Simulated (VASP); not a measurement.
Input of a VASP 6.6.1 run:

File INCAR:

```
  ALGO = Normal
  EDIFF = 1E-8
  ENCUT = 400
  GGA = PE
  GGA_COMPAT = False
  ISIF = 2
  ISMEAR = -1
  LASPH = True
  LCHARG = False
  LEFG = True
  LREAL = False
  LWAVE = False
  NBANDS = 20
  NELM = 120
  PREC = Accurate
  SIGMA = 0.05
```

File KPOINTS:

```
k-points
0
Gamma
  9 9 9
```

POSCAR

```
Tl
1.0
    0.0000000000      3.5000641170      3.5000641170
    3.5000641170      0.0000000000      3.5000641170
    3.5000641170      3.5000641170      0.0000000000
Tl
2
Direct
    0.0000000000      0.0000000000      0.0000000000
    0.2500000000      0.2500000000      0.2500000000
```

Potentials or basis: VASP PAW PBE potentials, release 64 (Tl_d).

Command:

```sh
$ cat potpaw_PBE.64/Tl_d/POTCAR > POTCAR
$ mpirun -np 1 vasp_std > vasp.out
```

(1) Predict the pressure.

(2) Predict the band gap on the k mesh.

Answers

(1) 0.8 GPa.

(2) zero (bands 13 and 14 overlap by 2.86 eV).

Caveat: spin-orbit coupling is left out, which moves the levels of the heavy elements.

Run time: the VASP run behind this (2 atoms in its input) took 29 s of wall time on one MPI rank of Intel Xeon 8481C. The host was shared with other jobs, which can slow a run.
